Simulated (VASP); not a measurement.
# HfO2 (Fm-3m) in VASP: relaxation of cell and atoms with PBE

Aim: the relaxation of cell and atoms of HfO2 with PBE.

Everything below comes from runs of VASP 6.6.1. Logs are shortened: lines on timing, memory, paths and dates and some standing lists are left out, and cuts for length are marked.

## (1) The cell of the first run

The structure is cubic, space group Fm-3m (No. 225). Conventional cell: a = 5.097 Å, b = 5.097 Å, c = 5.097 Å, α = 90.00°, β = 90.00°, γ = 90.00°. Within 2.9 Å of Hf (site symmetry m-3m) lie 8 O at 2.21 Å. Within 2.9 Å of O (site symmetry -43m) lie 4 Hf at 2.21 Å and 6 O at 2.55 Å.

## (2) Relaxation of cell and atoms, PBE

Input file INCAR:

```
SYSTEM = HfO2
PREC = Accurate ; ENCUT = 600
EDIFF = 1E-7 ; ISMEAR = 0
SIGMA = 0.02 ; LREAL = .FALSE.
LASPH = .TRUE. ; NELM = 120
ALGO = Normal ; ISIF = 3
LWAVE = .FALSE. ; LCHARG = .FALSE.
GGA = PE ; IBRION = 2
NSW = 100 ; EDIFFG = -0.002
GGA_COMPAT = .FALSE. ; NELMIN = 4
```

Input file KPOINTS:

```
regular mesh
0
G
  8 8 8
  0 0 0
```

Input file POSCAR:

```
HfO2
1.0
    0.0000000000      2.5483058720      2.5483058720
    2.5483058720      0.0000000000      2.5483058720
    2.5483058720      2.5483058720      0.0000000000
Hf O
1 2
Direct
    0.0000000000      0.0000000000      0.0000000000
    0.7500000000      0.7500000000      0.7500000000
    0.2500000000      0.2500000000      0.2500000000
```

Potentials or basis: VASP PAW PBE potentials, release 64 (Hf_pv, O).

Started as:

```
$ cat potpaw_PBE.64/Hf_pv/POTCAR potpaw_PBE.64/O/POTCAR > POTCAR
$ mpirun -np 1 vasp_std > vasp.out
```

OUTCAR:

```text
SYSTEM = HfO2
   PREC = Accurate
   ENCUT = 600
   EDIFF = 1E-7
   ISMEAR = 0
   LREAL = .FALSE.
   LASPH = .TRUE.
   NELM = 120
   ISIF = 3
   GGA = PE
   IBRION = 2
   NSW = 100
   EDIFFG = -0.002
   NELMIN = 4

 ion  position               nearest neighbor table
   1  0.000  0.000  0.000-   2 2.21   2 2.21   2 2.21   3 2.21   3 2.21   3 2.21   3 2.21   2 2.21

   2  0.750  0.750  0.750-   1 2.21   1 2.21   1 2.21   1 2.21
   3  0.250  0.250  0.250-   1 2.21   1 2.21   1 2.21   1 2.21

  LATTYP: Found a face centered cubic cell.
 ALAT       =     5.0966117440

  Lattice vectors:

 A1 = (   0.0000000000,   2.5483058720,   2.5483058720)
 A2 = (   2.5483058720,   0.0000000000,   2.5483058720)
 A3 = (   2.5483058720,   2.5483058720,   0.0000000000)

Analysis of symmetry for initial positions (statically):
=====================================================================
 Subroutine PRICEL returns:
 Original cell was already a primitive cell.

 Routine SETGRP: Setting up the symmetry group for a
 face centered cubic supercell.

 Subroutine GETGRP returns: Found 48 space group operations
 (whereof 48 operations were pure point group operations)
 out of a pool of 48 trial point group operations.

The static configuration has the point symmetry O_h .

Analysis of symmetry for dynamics (positions and initial velocities):
=====================================================================
 Subroutine PRICEL returns:
 Original cell was already a primitive cell.

 Routine SETGRP: Setting up the symmetry group for a
 face centered cubic supercell.

 Subroutine GETGRP returns: Found 48 space group operations
 (whereof 48 operations were pure point group operations)
 out of a pool of 48 trial point group operations.

The dynamic configuration has the point symmetry O_h .

 Subroutine INISYM returns: Found 48 space group operations
 (whereof 48 operations are pure point group operations),
 and found     1 'primitive' translations

----------------------------------------------------------------------------------------

                                     Primitive cell

  volume of cell :      33.0967

  direct lattice vectors                    reciprocal lattice vectors
     0.000000000  2.548305872  2.548305872    -0.196208785  0.196208785  0.196208785
     2.548305872  0.000000000  2.548305872     0.196208785 -0.196208785  0.196208785
     2.548305872  2.548305872  0.000000000     0.196208785  0.196208785 -0.196208785

  length of vectors
     3.603848725  3.603848725  3.603848725     0.339843585  0.339843585  0.339843585
[... 107 lines left out ...]
   LORBIT       =      0    0 simple, 1 ext, 2 COOP (PROOUT), +10 PAW based schemes
   GGA     = PE    functional components
   LHFCALC =     F    Hartree Fock is set to
   AEXX    =    0.0000 exact exchange contribution
   IVDW    =     0    specifies the selected vdW correction
   LEPSILON=     F    determine dielectric tensor
   LRPA    =     F    only Hartree local field effects (RPA)
 conjugate gradient relaxation of ions
 non-spin polarized calculation
 Gauss-broadening in eV      SIGMA  =   0.02
  energy-cutoff  :      600.00
  volume of cell :       33.10
 maximum number of plane-waves:      1124
 NGX is ok and might be reduce to    30
   NGX = 15   NGY = 15   NGZ = 15

--------------------------------------- Ionic step        1  -------------------------------------------

 number of electron      21.9999994 magnetization

 Free energy of the ion-electron system (eV)
  ---------------------------------------------------
  ext. energy  EPLUGINS =         0.00000000
  ---------------------------------------------------
  free energy    TOTEN  =       -30.24904654 eV

  energy without entropy =      -30.24904654  energy(sigma->0) =      -30.24904654

------------------------ aborting loop because EDIFF is reached ----------------------------------------

  FORCE on cell =-STRESS in cart. coord.  units (eV):
  Direction    XX          YY          ZZ          XY          YZ          ZX
  --------------------------------------------------------------------------------------
  -------------------------------------------------------------------------------------
  Total       -0.7717038     -0.7717038     -0.7717038     -0.0000000     -0.0000000      0.0000000
  in kB      -37.3573949    -37.3573949    -37.3573949     -0.0000000     -0.0000000      0.0000000
  external PRESSURE =     -37.3573949 kB  Pullay stress =       0.0000000 kB
[... 61 lines left out ...]
--------------------------------------- Ionic step        3  -------------------------------------------

 number of electron      21.9999997 magnetization

 Free energy of the ion-electron system (eV)
  ---------------------------------------------------
  ext. energy  EPLUGINS =         0.00000000
  ---------------------------------------------------
  free energy    TOTEN  =       -30.25500887 eV

  energy without entropy =      -30.25500887  energy(sigma->0) =      -30.25500887

 E-fermi :   4.4113     XC(G=0): -11.8358

 val. band max:        4.2731945815   @ k =   0.5000   0.5000   0.0000
 cond. band min:       8.0752185012   @ k =   0.5000   0.5000   0.0000
 fundamental gap:      3.8020239197
 Fermi energy:         4.4113003275

 k-point     1 :       0.0000    0.0000    0.0000
  band No.  band energies     occupation
      1     -25.4146      2.00000
      2     -25.4146      2.00000
      3     -25.4146      2.00000
      4     -14.4550      2.00000
      5     -11.4254      2.00000
      6      -1.0660      2.00000
      7      -1.0660      2.00000
      8      -1.0660      2.00000
      9       3.6669      2.00000
     10       3.6669      2.00000
     11       3.6669      2.00000
     12       8.1548      0.00000
     13       8.1548      0.00000
     14      10.1084      0.00000
[... 401 lines left out ...]
      2     -25.5880      2.00000
      3     -25.4918      2.00000
      4     -12.8657      2.00000
      5     -12.3154      2.00000
      6      -0.5505      2.00000
      7      -0.2018      2.00000
      8       0.7598      2.00000
      9       2.0543      2.00000
     10       2.9215      2.00000
     11       3.0244      2.00000
     12       8.8772      0.00000
     13       9.2794      0.00000
     14      11.2689      0.00000
     15      12.3628      0.00000

 [... further k-points ...]

------------------------ aborting loop because EDIFF is reached ----------------------------------------

  FORCE on cell =-STRESS in cart. coord.  units (eV):
  Direction    XX          YY          ZZ          XY          YZ          ZX
  --------------------------------------------------------------------------------------
  -------------------------------------------------------------------------------------
  Total       -0.0035058     -0.0035058     -0.0035058      0.0000000      0.0000000      0.0000000
  in kB       -0.1723223     -0.1723223     -0.1723223      0.0000000      0.0000000      0.0000000
  external PRESSURE =      -0.1723223 kB  Pullay stress =       0.0000000 kB
[... 18 lines left out ...]
  FREE ENERGIE OF THE ION-ELECTRON SYSTEM (eV)
  ---------------------------------------------------
  free  energy   TOTEN  =       -30.2550088735 eV

  energy  without entropy=      -30.2550088735  energy(sigma->0) =      -30.25500887

 reached required accuracy - stopping structural energy minimisation
```

Run time: 64 s. Hardware: 1 thread of Intel Xeon (Emerald Rapids), shared host; peak memory 0.18 GiB.

What came out:

```yaml
Free_energy: -30.2550 eV
Relaxed_volume: 10.87 Å³/atom
Relaxed_cell: a = 3.586 Å, b = 3.586 Å, c = 3.586 Å, α = 60.00°, β = 60.00°, γ = 60.00°
Space_group_after_relaxing_to_0.1_Å: Fm-3m (No. 225)
Energy_gained_by_relaxing: 2.0 meV/atom
Ionic_steps: 3
Pressure_after_relaxing: 0.0 GPa
Band_gap_on_the_k_mesh: 3.80 eV
```

The path:
```tsv
step	energy change (eV)	largest force (eV/Å)	pressure (GPa)	volume (Å³)
1	0.0000	0.0000	-3.74	33.10
2	0.0068	0.0000	5.85	31.88
3	-0.0060	0.0000	-0.02	32.60
```

Final structure:
```
Hf O
1.0
     0.00000    2.53537    2.53537
     2.53537    0.00000    2.53537
     2.53537    2.53537    0.00000
Hf O
1 2
Direct
  0.00000 0.00000 0.00000
  0.75000 0.75000 0.75000
  0.25000 0.25000 0.25000
```

Caveat: spin-orbit coupling is left out, which moves the levels of the heavy elements.
